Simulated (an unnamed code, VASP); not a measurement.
## Two plane-wave programs on WS2

```
CELL_PARAMETERS angstrom
3.14578 0.00000 0.00000
-1.57289 2.72432 0.00000
0.00000 0.00000 16.69912
ATOMIC_POSITIONS crystal
W 0.33333 0.66667 0.00000
S 0.66667 0.33333 0.90618
S 0.66667 0.33333 0.09382
```

Change from the starting cell: strain along c alone, the other axes held, atoms relaxed: -1.5 %.

Alike in both runs: functional PBEsol; k mesh 12 × 12 × 2; occupations gaussian, width 0.02 eV; no spin polarisation.

The unnamed code relaxed the structure, and its values are those at the end. VASP's run is a single point on that final structure, the one shown.

|  | VASP | unnamed code |
| --- | --- | --- |
| version | VASP 6.6.1 | unnamed code |
| potentials or method | VASP PAW PBE potentials, release 64 (W_sv, S) | scalar-relativistic, plane waves, PAW |
| plane-wave cutoff (eV) | 520 | 420 |
| valence electrons in the cell | 26 | 26 |

VASP gave:

* gap on the k mesh at the Fermi level (eV): 1.94
* least direct gap on the mesh (eV): 1.94
* rms of the force components (eV/Å): 0.011

Question: Which values does the unnamed code return?

Answer: gap on the k mesh at the Fermi level (eV): 1.94; least direct gap on the mesh (eV): 1.94; rms of the force components (eV/Å): 0.001.

VASP's potentials were made for PBE, not for PBEsol. With one functional, cell and mesh, what is left measures potentials, basis and numerics. The unnamed code's warnings: stress scf threshold loose.

Spin-orbit coupling is off throughout.

How long it took:

|  | unnamed code | VASP |
| --- | --- | --- |
| wall time | 29 s | not given |
| run on | 1 thread | 1 core |
| processor | Intel Xeon Platinum 8259CL (Skylake/Cascade Lake) | AMD EPYC 7R43 (Zen 3) |
| launch command | `dft run input.yaml --threads 1 --pin off --max-ram 2560MiB --backend cpu --events-out ev --progress --plain --runs-dir out` | `mpirun -np 1 vasp_std > vasp.out` |

Each run was timed once on a shared host, so it is rough. The unnamed code's time covers its whole relaxation, of 4 steps. The unnamed code was a development build. These times show the scale of the cost.
